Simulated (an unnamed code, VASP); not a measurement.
**One calculation of MgSe, two programs**

```
CELL_PARAMETERS angstrom
4.51625 0.00000 0.00000
0.00000 4.51625 0.00000
0.00000 0.00000 6.21403
ATOMIC_POSITIONS crystal
Mg 0.00000 0.00000 0.00000
Mg 0.50000 0.50000 0.00000
Se 0.50000 0.00000 0.78554
Se 0.00000 0.50000 0.21446
```

Change from the starting cell: ordered vacancies on the cation sites of antifluorite (P4/nmm, No. 129).

Alike in both runs: functional PBE; k mesh 4 × 4 × 4; occupations gaussian, width 0.1 eV; no spin polarisation.

The unnamed code relaxed the structure, and its values are those at the end. VASP's run is a single point on that final structure, the one shown.

|  | VASP | unnamed code |
| --- | --- | --- |
| version | VASP 6.6.1 | unnamed code |
| potentials or method | VASP PAW PBE potentials, release 64 (Mg, Se) | scalar-relativistic, plane waves, PAW |
| plane-wave cutoff (eV) | 600 | 420 |
| valence electrons in the cell | 16 | 52 |

The unnamed code gave:

| Item | Value |
| --- | --- |
| gap on the k mesh at the Fermi level (eV) | 2.92 |
| least direct gap on the mesh (eV) | 2.95 |
| pressure (GPa) | 0.0 |
| rms of the force components (eV/Å) | 0.015 |

What did VASP give for the same quantities?

gap on the k mesh at the Fermi level (eV): 2.92; least direct gap on the mesh (eV): 2.94; pressure (GPa): 0.0; rms of the force components (eV/Å): 0.016.

With one functional, cell and mesh, what is left measures potentials, basis and numerics. VASP's potentials hold 16 valence electrons a cell and the unnamed code's 52, so a difference there can come from the potentials and not from the codes.

Time and hardware:

|  | unnamed code | VASP |
| --- | --- | --- |
| wall time | 16 s | not given |
| run on | 1 thread | 1 core |
| processor | Intel Xeon at 2.7 GHz | Intel Xeon 8259CL |
| launch command | `dft run input.yaml --threads 1 --pin off --max-ram 2560MiB --backend cpu --events-out ev --progress --plain --runs-dir out` | `mpirun -np 1 vasp_std > vasp.out` |

Each time is that of a single run on a host shared with other jobs, which can slow it. The unnamed code's time covers its whole relaxation, of 4 steps. The unnamed code was a development build. These times show the scale of the cost.
